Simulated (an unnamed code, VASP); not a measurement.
**CdSiN2 in VASP and in the unnamed code**

The input POSCAR:

```
CdSiN2
1.0
    3.2420160028      0.0000000000      0.0000000000
   -1.6210080014      2.8076682179      0.0000000000
    0.0000000000      0.0000000000      5.6473596536
Cd Si N
1 1 2
Direct
    0.3333333333      0.6666666667      0.0043808682
    0.6666666667      0.3333333333      0.5228242740
    0.3333333333      0.6666666667      0.4114422622
    0.6666666667      0.3333333333      0.8113525956
```

The input INCAR.step1:

```
PREC = Accurate ; ENCUT = 660
ISMEAR = -1 ; SIGMA = 0.02
LREAL = F ; LASPH = T
NELM = 120 ; NBANDS = 21
GGA = PE ; ALGO = Normal
EDIFF = 1E-5 ; LWAVE = T
LCHARG = F ; GGA_COMPAT = F
```

File INCAR.step2:

```
PREC = Accurate ; ENCUT = 660
EDIFF = 1E-6 ; ISMEAR = -1
SIGMA = 0.02 ; LREAL = F
LASPH = T ; NELM = 120
ALGO = Normal ; ISIF = 2
LWAVE = F ; LCHARG = F
METAGGA = R2SCAN ; LMIXTAU = T
NBANDS = 21 ; ISTART = 1
GGA_COMPAT = F
```

The input KPOINTS:

```
Automatic mesh
0
Gamma
  12 12 4
```

Input for the unnamed code:

```yaml
crystal:
  lattice:
    - [3.2420160028, 0.0, 0.0]
    - [-1.6210080014, 2.8076682179, 0.0]
    - [0.0, 0.0, 5.6473596536]
  atoms:
    - { symbol: Cd, position: [0.3333333333, 0.6666666667, 0.0043808682] }
    - { symbol: Si, position: [0.6666666667, 0.3333333333, 0.522824274] }
    - { symbol: "N", position: [0.3333333333, 0.6666666667, 0.4114422622] }
    - { symbol: "N", position: [0.6666666667, 0.3333333333, 0.8113525956] }
kpoints:
  mp_grid: { grid: [12, 12, 4] }
  band_path:
    path:
      - [0.0, 0.0, 0.0]
      - [0.5, 0.0, 0.0]
      - [0.3333333333, 0.3333333333, 0.0]
      - [0.0, 0.0, 0.5]
      - [0.5, 0.0, 0.5]
      - [0.3333333333, 0.3333333333, 0.5]
      - [0.0, 0.0, -0.157064]
    npoints: 1
hamiltonian:
  xc: r2scan
scf:
  occupations: { method: fermi_dirac, width: 0.02 }
  n_extra_bands: 5
output:
  forces: true
  stress: true
  eigenvalues: true
```

Change from the starting cell: epitaxial_xy strain +4.0%.

Alike in both runs: task single point; functional r2SCAN; k mesh 12 × 12 × 4; occupations fermi-dirac, width 0.02 eV; no spin polarisation.

```csv
,VASP,unnamed code
version,VASP 6.6.1,unnamed code
potentials or method,"VASP PAW PBE potentials, release 64 (Cd, Si, N)","plane waves, PAW"
plane-wave cutoff (eV),660,500
valence electrons in the cell,26,34
```

```csv
,VASP,unnamed code,unnamed code less VASP
pressure (GPa),-5.7,-6.7,-1.04
"traceless stress, the component that is largest in VASP (GPa)",6.63,6.69,+0.061
rms of the force components (eV/Å),0.049,0.000,-0.0493
```

VASP's potentials were made for PBE, not for r2SCAN. Atom by atom the forces differ by 0.049 eV/Å (rms over components). VASP's potentials hold 26 valence electrons a cell and the unnamed code's 34, so a difference there can come from the potentials and not from the codes.

Run times:

- unnamed code: 16 s of wall time on 4 threads of an Intel Xeon at 2.5 GHz (Skylake/Cascade Lake), started by `dft run input.yaml --threads 4 --pin off --max-ram 4608MiB --backend cpu --events-out ev --progress --plain --runs-dir out`.

Each time is that of a single run on a host shared with other jobs, which can slow it. A time includes anything else that the run computed. The unnamed code was a development build.
